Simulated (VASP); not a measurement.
# CrPdS2 (P1) in VASP: single point with r2SCAN+U

Aim: the single point of CrPdS2 with r2SCAN+U.

Program: VASP 6.6.1. These are calculated values, not measurements. Logs are shortened: lines on timing, memory, paths and dates and some standing lists are left out, and cuts for length are marked.

**1. The cell of the first run**

The typed cell holds 4 atoms: a = 3.502 Å, b = 3.543 Å, c = 6.759 Å, α = 104.86°, β = 103.39°, γ = 58.76°.

**2. Single point, r2SCAN+U**

The input, POSCAR:

```
CrPdS2
1.0
    1.7069310000      3.0567530000      0.0562810000
   -1.7488210000      3.0809390000      0.0137040000
    0.0974810000     -1.9666390000      6.4653820000
Pd S Cr
1 2 1
Direct
    0.0927940000      0.9916200000      0.9932550000
    0.2035240000      0.0557620000      0.4167590000
    0.2718760000      0.2559850000      0.7465420000
    0.8436390000      0.8771440000      0.5504270000
```

The input, INCAR.step1:

```
SYSTEM = CrPdS2
PREC = Accurate
ENCUT = 520
ISMEAR = -5
SIGMA = 0.2493
LREAL = .FALSE.
LASPH = .TRUE.
NELM = 150
LMAXMIX = 4
LDAU = .TRUE.
LDAUTYPE = 2
LDAUL = -1 -1 2
LDAUU = 0 0 3.87
LDAUJ = 0 0 0
NBANDS = 25
GGA = PE
ALGO = Normal
EDIFF = 1E-4
LWAVE = .TRUE.
LCHARG = .FALSE.
```

The input, INCAR.step2:

```
SYSTEM = CrPdS2
PREC = Accurate
ENCUT = 520
EDIFF = 1E-7
ISMEAR = 0
SIGMA = 0.2493
LREAL = .FALSE.
LASPH = .TRUE.
NELM = 150
ALGO = Normal
ISIF = 2
LWAVE = .FALSE.
LCHARG = .FALSE.
LMAXMIX = 4
LDAU = .TRUE.
LDAUTYPE = 2
LDAUL = -1 -1 2
LDAUU = 0 0 3.87
LDAUJ = 0 0 0
LDAUPRINT = 1
METAGGA = R2SCAN
LMIXTAU = .TRUE.
LORBIT = 11
NBANDS = 25
ISTART = 1
```

The input, KPOINTS:

```
Automatic mesh
0
Gamma
  6 6 3
  0 0.5 0
```

Potentials or basis: VASP PAW PBE potentials, release 64 (Pd, S, Cr_pv).

Run with:

```
$ cat potpaw_PBE.64/Pd/POTCAR potpaw_PBE.64/S/POTCAR potpaw_PBE.64/Cr_pv/POTCAR > POTCAR
$ cp INCAR.step1 INCAR
$ mpirun -np 1 vasp_std > vasp.out
$ cp INCAR.step2 INCAR
$ mpirun -np 1 vasp_std > vasp.out
```

OUTCAR:

```text
SYSTEM = CrPdS2
   PREC = Accurate
   ENCUT = 520
   EDIFF = 1E-7
   ISMEAR = 0
   LREAL = .FALSE.
   LASPH = .TRUE.
   NELM = 150
   ISIF = 2
   METAGGA = R2SCAN
   LORBIT = 11
   ISTART = 1

 ion  position               nearest neighbor table
   1  0.093  0.992  0.993-   3 2.44   3 2.55   2 2.76   3 2.78   4 2.90
   2  0.204  0.056  0.417-   4 2.03   4 2.11   3 2.16   4 2.50   1 2.76
   3  0.272  0.256  0.747-   2 2.16   4 2.26   1 2.44   4 2.45   4 2.46   1 2.55   1 2.78
   4  0.844  0.877  0.550-   2 2.03   2 2.11   3 2.26   3 2.45   3 2.46   2 2.50   1 2.90

  LATTYP: Found a triclinic cell.
 ALAT       =     3.5427034608
 B/A-ratio  =     0.9755541056
 C/A-ratio  =     1.9077450500
 COS(alpha) =     0.0282431409
 COS(beta)  =     0.2564761812
 COS(gamma) =     0.4996289596

  Lattice vectors:

 A1 = (   1.7488210000,  -3.0809390000,  -0.0137040000)
 A2 = (   3.4557520000,  -0.0241860000,   0.0425770000)
 A3 = (   0.0974810000,  -1.9666390000,   6.4653820000)

Analysis of symmetry for initial positions (statically):
=====================================================================
 Subroutine PRICEL returns:
 Original cell was already a primitive cell.

 Routine SETGRP: Setting up the symmetry group for a
 triclinic supercell.

 Subroutine GETGRP returns: Found  1 space group operations
 (whereof  1 operations were pure point group operations)
 out of a pool of  2 trial point group operations.

The static configuration has the point symmetry C_1 .

Analysis of symmetry for dynamics (positions and initial velocities):
=====================================================================
 Subroutine PRICEL returns:
 Original cell was already a primitive cell.

 Routine SETGRP: Setting up the symmetry group for a
 triclinic supercell.

 Subroutine GETGRP returns: Found  1 space group operations
 (whereof  1 operations were pure point group operations)
 out of a pool of  2 trial point group operations.

The dynamic configuration has the point symmetry C_1 .

 Subroutine INISYM returns: Found  1 space group operations
 (whereof  1 operations are pure point group operations),
 and found     1 'primitive' translations

----------------------------------------------------------------------------------------

                                     Primitive cell

  volume of cell :      68.7900

  direct lattice vectors                    reciprocal lattice vectors
     1.706931000  3.056753000  0.056281000     0.289960915  0.164386379  0.045631176
    -1.748821000  3.080939000  0.013704000    -0.288904973  0.160350077  0.053131193
     0.097481000 -1.966639000  6.465382000    -0.001911741 -0.001770857  0.154160067

  length of vectors
     3.501502519  3.542703461  6.758574991     0.336425947  0.334665736  0.154182090

  position of ions in fractional coordinates (direct lattice)
     0.092794000  0.991620000  0.993255000
     0.203524000  0.055762000  0.416759000
     0.271876000  0.255985000  0.746542000
     0.843639000  0.877144000  0.550427000

  ion indices of the primitive-cell ions
   primitive index   ion index
                 1           1
                 2           2
                 3           3
                 4           4

----------------------------------------------------------------------------------------

 KPOINTS: Automatic mesh

Automatic generation of k-mesh.
 Grid dimensions read from file:
 generate k-points for:    6    6    3

 Generating k-lattice:

  Cartesian coordinates                     Fractional coordinates (reciprocal lattice)
     0.048326819  0.027397730  0.007605196     0.166666667 -0.000000000  0.000000000
    -0.048150829  0.026725013  0.008855199    -0.000000000  0.166666667  0.000000000
    -0.000637247 -0.000590286  0.051386689    -0.000000000 -0.000000000  0.333333333

  Length of vectors
     0.056070991  0.055777623  0.051394030

  Shift w.r.t. Gamma in fractional coordinates (k-lattice)
     0.000000000  0.500000000  0.000000000

 Subroutine IBZKPT returns following result:
 ===========================================

 Found     54 irreducible k-points:

 Following reciprocal coordinates:
            Coordinates               Weight
  0.000000  0.083333 -0.000000      2.000000
  0.166667  0.083333 -0.000000      2.000000
  0.333333  0.083333  0.000000      2.000000
  0.500000  0.083333 -0.000000      2.000000
 -0.333333  0.083333  0.000000      2.000000
 -0.166667  0.083333 -0.000000      2.000000
[... 16 lines left out ...]
 -0.333333  0.083333  0.333333      2.000000
 -0.166667  0.083333  0.333333      2.000000
 [... further k-points ...]
   k-points           NKPTS =     54   k-points in BZ     NKDIM =     54   number of bands    NBANDS=     25
   number of dos      NEDOS =    301   number of ions     NIONS =      4
   total plane-waves  NPLWV =  39200
   dimension x,y,z NGX =    28 NGY =   28 NGZ =   50
   dimension x,y,z NGXF=    56 NGYF=   56 NGZF=  100
   ions per type =               1   2   1
   NGX,Y,Z   is equivalent  to a cutoff of  13.29, 13.14, 12.30 a.u.
   NGXF,Y,Z  is equivalent  to a cutoff of  26.59, 26.28, 24.60 a.u.
 SYSTEM =  CrPdS2
   PREC   = accura    normal or accurate (medium, high low for compatibility)
   ISTART =      1    job   : 0-new  1-cont  2-samecut
   ICHARG =      0    charge: 1-file 2-atom 10-const
   ISPIN  =      1    spin polarized calculation?
   LNONCOLLINEAR =      F non collinear calculations
   LSORBIT =      F    spin-orbit coupling
   LASPH  =      T    aspherical Exc in radial PAW
   ENCUT  =  520.0 eV  38.22 Ry    6.18 a.u.   6.51  6.59 12.57*2*pi/ulx,y,z
   NELM   =    150;   NELMIN=  2; NELMDL=  0     # of ELM steps
   EDIFF  = 0.1E-06   stopping-criterion for ELM
   LREAL  =      F    real-space projection
   EDIFFG = 0.1E-05   stopping-criterion for IOM
   NSW    =      0    number of steps for IOM
   IBRION =     -1    ionic relax: 0-MD 1-quasi-New 2-CG
   NFREE  =      0    steps in history (QN), initial steepest desc. (CG)
   ISIF   =      2    stress and relaxation
   ISYM   =      2    0-nonsym 1-usesym 2-fastsym
   POTIM  = 0.5000    time-step for ionic-motion
   TEBEG  =    0.0;   TEEND  =   0.0 temperature during run
   PSTRESS=    0.0 pullay stress
   NELECT =      34.0000    total number of electrons
   NUPDOWN=      -1.0000    fix difference up-down
   EMIN   =  10.00;   EMAX   =-10.00  energy-range for DOS
   EFERMI =   0.00;   METHOD = LEGACY
   ISMEAR =     0;   SIGMA  =   0.25  broadening in eV -4-tet -1-fermi 0-gaus
   EFERMI_NEDOS =   21; number of points for ismear=-14 and -15
   IALGO  =     38    algorithm
   IMIX   =      4    mixing-type and parameters
     AMIX     =   0.40;   BMIX     =  1.00
     AMIX_MAG =   1.60;   BMIX_MAG =  1.00
  volume/ion in A,a.u.               =      17.20       116.05
  Fermi-wavevector in a.u.,A,eV,Ry     =   1.294373  2.446010 22.795222  1.675402
  Thomas-Fermi vector in A             =   2.425960
   LORBIT       =     11    0 simple, 1 ext, 2 COOP (PROOUT), +10 PAW based schemes
 LDA+U is selected, type is set to LDAUTYPE =  2
   angular momentum for each species LDAUL =    -1   -1    2
   U (eV)           for each species LDAUU =   0.0  0.0  3.9
   J (eV)           for each species LDAUJ =   0.0  0.0  0.0
   METAGGA = R2SCAN    functional components
   LHFCALC =     F    Hartree Fock is set to
   AEXX    =    0.0000 exact exchange contribution
   IVDW    =     0    specifies the selected vdW correction
   LEPSILON=     F    determine dielectric tensor
   LRPA    =     F    only Hartree local field effects (RPA)
 non-spin polarized calculation
 Gauss-broadening in eV      SIGMA  =   0.25
  energy-cutoff  :      520.00
  volume of cell :       68.79
 maximum number of plane-waves:      1880
 NGX is ok and might be reduce to    28
   NGX = 13   NGY = 13   NGZ = 25

atom =   4  type =  3  l = 2

 onsite density matrix

spin component  1

  0.4248  0.0360  0.0244  0.0461  0.0097
  0.0360  0.3009  0.0200  0.0724  0.0696
  0.0244  0.0200  0.8039 -0.0515 -0.0092
  0.0461  0.0724 -0.0515  0.2732  0.0210
  0.0097  0.0696 -0.0092  0.0210  0.4311

spin component  2

  0.4248  0.0360  0.0244  0.0461  0.0097
  0.0360  0.3009  0.0200  0.0724  0.0696
  0.0244  0.0200  0.8039 -0.0515 -0.0092
  0.0461  0.0724 -0.0515  0.2732  0.0210
  0.0097  0.0696 -0.0092  0.0210  0.4311

 occupancies and eigenvectors

  o =  0.2039  v = -0.0657 -0.6457  0.0901  0.7431  0.1356  0.0000  0.0000  0.0000  0.0000  0.0000      0.0000  0.0000  0.0000  0.0000  0.0000  0.0000  0.0000  0.0000  0.0000  0.0000
  o =  0.2039  v =  0.0000  0.0000  0.0000  0.0000  0.0000 -0.0657 -0.6457  0.0901  0.7431  0.1356      0.0000  0.0000  0.0000  0.0000  0.0000  0.0000  0.0000  0.0000  0.0000  0.0000
  o =  0.3027  v =  0.3735 -0.6156 -0.0447 -0.5686  0.3952  0.0000  0.0000  0.0000  0.0000  0.0000      0.0000  0.0000  0.0000  0.0000  0.0000  0.0000  0.0000  0.0000  0.0000  0.0000
  o =  0.3027  v =  0.0000  0.0000  0.0000  0.0000  0.0000  0.3735 -0.6156 -0.0447 -0.5686  0.3952      0.0000  0.0000  0.0000  0.0000  0.0000  0.0000  0.0000  0.0000  0.0000  0.0000
  o =  0.4208  v =  0.0000  0.0000  0.0000  0.0000  0.0000 -0.7640  0.0602  0.0425 -0.1348  0.6267      0.0000  0.0000  0.0000  0.0000  0.0000  0.0000  0.0000  0.0000  0.0000  0.0000
  o =  0.4208  v = -0.7640  0.0602  0.0425 -0.1348  0.6267  0.0000  0.0000  0.0000  0.0000  0.0000      0.0000  0.0000  0.0000  0.0000  0.0000  0.0000  0.0000  0.0000  0.0000  0.0000
  o =  0.4960  v =  0.0000  0.0000  0.0000  0.0000  0.0000 -0.5191 -0.4469 -0.0019 -0.3140 -0.6574      0.0000  0.0000  0.0000  0.0000  0.0000  0.0000  0.0000  0.0000  0.0000  0.0000
  o =  0.4960  v = -0.5191 -0.4469 -0.0019 -0.3140 -0.6574  0.0000  0.0000  0.0000  0.0000  0.0000      0.0000  0.0000  0.0000  0.0000  0.0000  0.0000  0.0000  0.0000  0.0000  0.0000
  o =  0.8105  v =  0.0000  0.0000  0.0000  0.0000  0.0000 -0.0544 -0.0274 -0.9940  0.0878  0.0225      0.0000  0.0000  0.0000  0.0000  0.0000  0.0000  0.0000  0.0000  0.0000  0.0000
  o =  0.8105  v = -0.0544 -0.0274 -0.9940  0.0878  0.0225  0.0000  0.0000  0.0000  0.0000  0.0000      0.0000  0.0000  0.0000  0.0000  0.0000  0.0000  0.0000  0.0000  0.0000  0.0000

 number of electron      34.0000001 magnetization

 Free energy of the ion-electron system (eV)
  ---------------------------------------------------
  ext. energy  EPLUGINS =         0.00000000
  ---------------------------------------------------
  free energy    TOTEN  =       -48.43012509 eV

  energy without entropy =      -48.32934816  energy(sigma->0) =      -48.37973662

 E-fermi :   7.0920     XC(G=0): -11.4664

 val. band max:        7.0872328604   @ k =   0.5000   0.4167   0.3333
 cond. band min:       7.0933840178   @ k =  -0.0000  -0.4167   0.3333
 fundamental gap:      0.0061511574
 Fermi energy:         7.0920459028

 k-point     1 :       0.0000    0.0833   -0.0000
  band No.  band energies     occupation
      1     -38.0585      2.00000
      2     -37.8491      2.00000
      3     -37.3762      2.00000
      4     -10.7821      2.00000
      5      -6.6247      2.00000
      6      -0.9654      2.00000
[... 17 lines left out ...]
     24      11.5091      0.00000
     25      14.2534      0.00000

 k-point     2 :       0.1667    0.0833   -0.0000
  band No.  band energies     occupation
      1     -38.0684      2.00000
      2     -37.8482      2.00000
      3     -37.3751      2.00000
      4     -10.6470      2.00000
      5      -6.5760      2.00000
      6      -0.8402      2.00000
[... 17 lines left out ...]
     24      11.9433      0.00000
     25      14.4840      0.00000
[... 586 lines left out ...]
     24      12.7066      0.00000
     25      13.9994      0.00000

 k-point    24 :      -0.1667    0.0833    0.3333
  band No.  band energies     occupation
      1     -38.0718      2.00000
      2     -37.8568      2.00000
      3     -37.3737      2.00000
      4     -10.4338      2.00000
      5      -6.5225      2.00000
      6      -0.4024      2.00000
[... 17 lines left out ...]
     24      12.6059      0.00000
     25      14.4765      0.00000

 [... further k-points ...]

------------------------ aborting loop because EDIFF is reached ----------------------------------------

  FORCE on cell =-STRESS in cart. coord.  units (eV):
  Direction    XX          YY          ZZ          XY          YZ          ZX
  --------------------------------------------------------------------------------------
  -------------------------------------------------------------------------------------
  Total        1.1411312      3.0194511      6.6757982      3.8436753      0.4421616      0.5415119
  in kB       26.5779294     70.3256175    155.4850922     89.5225106     10.2983242     12.6122786
  external PRESSURE =      84.1295464 kB  Pullay stress =       0.0000000 kB

 VOLUME and BASIS-vectors are now :
 -----------------------------------------------------------------------------
  energy-cutoff  :      520.00
  volume of cell :       68.79
      direct lattice vectors                 reciprocal lattice vectors
     1.706931000  3.056753000  0.056281000     0.289960915  0.164386379  0.045631176
    -1.748821000  3.080939000  0.013704000    -0.288904973  0.160350077  0.053131193
     0.097481000 -1.966639000  6.465382000    -0.001911741 -0.001770857  0.154160067

 POSITION                                       TOTAL-FORCE (eV/Angst)
 -----------------------------------------------------------------------------------
     -1.47895      1.38540      6.44058         0.174198     -0.102914      0.692352
      0.29051     -0.02569      2.70672        -2.461499      0.285553     -6.507674
      0.08918      0.15155      4.84549        -1.339428      0.097911      3.673423
     -0.04028      4.19873      3.61822         3.626729     -0.280550      2.141899
 -----------------------------------------------------------------------------------
    total drift:                               -0.005151      0.000871      0.002537

  FREE ENERGIE OF THE ION-ELECTRON SYSTEM (eV)
  ---------------------------------------------------
  free  energy   TOTEN  =       -48.4301250864 eV

  energy  without entropy=      -48.3293481560  energy(sigma->0) =      -48.37973662

 total charge

# of ion       s       p       d       tot
------------------------------------------
    1        0.317   0.252   8.661   9.230
    2        1.345   2.416   0.000   3.761
    3        1.340   2.348   0.000   3.688
    4        0.515   6.350   4.427  11.292
--------------------------------------------------
tot          3.516  11.367  13.088  27.972
```

Wall time 13 min (1 thread of AMD EPYC 7R13 (Zen 3), shared host); peak memory 0.24 GiB.

Results:

| Quantity | Value |
| --- | --- |
| Free energy | -48.4301 eV |
| Pressure | 8.4 GPa |
| Largest force | 6.964 eV/Å |
| Band gap on the k mesh | zero (bands 17 and 18 overlap by 1.10 eV) |
| Valence electrons inside the program's atomic spheres | Pd 9.23; S 3.76, 3.69; Cr 11.29 |

Forces in eV/Å, atoms in the order of the input:
```
Pd   0.174 -0.103  0.692
S   -2.461  0.286 -6.508
S   -1.339  0.098  3.673
Cr   3.627 -0.281  2.142
```

Eigenvalues of the final occupation matrices:
```
    site  spin  trace               eigenvalues
site 4 d     1   2.23  0.20 0.30 0.42 0.50 0.81
site 4 d     2   2.23  0.20 0.30 0.42 0.50 0.81
```

Caveat: the stress differs along the axes, from 3 to 16 GPa; the PAW data sets were made with another functional, which shifts forces and pressure a little; the run has no spin polarisation; U without spin polarisation on a metal has little footing. Spin polarisation is off, so any magnetic state and its effect on volume and gap are missing.
